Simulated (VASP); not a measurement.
Wanted: the native input for a VASP 6.6.1 run.

- Task: relaxation of the atoms
- Functional: PBE
- Potentials or basis: VASP PAW PBE potentials, release 64 (Cd, Te)
- Cutoff: 450 eV
- k mesh: 3 × 3 × 3, shifted
- Occupations: fermi-dirac, width 0.01 eV
- Spin: no spin polarisation
- Dipole correction: no
- Further INCAR settings: ALGO = Normal; EDIFF = 1e-07; ISYM = 0; IBRION = 2; EDIFFG = -0.03; NSW = 100

The structure of CdTe lies in POSCAR:

```
CdTe
1.0
    0.0000000000      3.2781244367      3.2781244367
    3.2781244367      0.0000000000      3.2781244367
    3.2781244367      3.2781244367      0.0000000000
Cd Te
1 1
Direct
    0.0000000000      0.0000000000      0.0000000000
    0.7500000000      0.7500000000      0.7500000000
```

These files were run (other wordings do the same):

INCAR

```
PREC = Accurate
ENCUT = 450
EDIFF = 1E-7
ISMEAR = -1
SIGMA = 0.01
LREAL = False
LASPH = True
NELM = 120
ALGO = Normal
ISIF = 2
LWAVE = False
LCHARG = False
GGA = PE
IBRION = 2
NSW = 100
EDIFFG = -0.03
ISYM = 0
GGA_COMPAT = False
NELMIN = 4
```

KPOINTS

```
Automatic mesh
0
Gamma
  3 3 3
  0.25 0.25 0.25
```

Potentials or basis: VASP PAW PBE potentials, release 64 (Cd, Te).

The run is started by

```bash
$ cat potpaw_PBE.64/Cd/POTCAR potpaw_PBE.64/Te/POTCAR > POTCAR
$ mpirun -np 1 vasp_std > vasp.out
```

Results of the run:

The pressure after relaxing is 1.5 GPa and the band gap on the k mesh is 1.30 eV.

Caveat: the relaxation stopped at its first step, so nothing moved; spin-orbit coupling is left out, which moves the levels of the heavy elements; a shifted mesh leaves out Γ, where band edges can lie.

Wall time 37 s on 1 thread of Intel Xeon 8259CL, with other jobs on the host, peak memory 0.24 GiB.
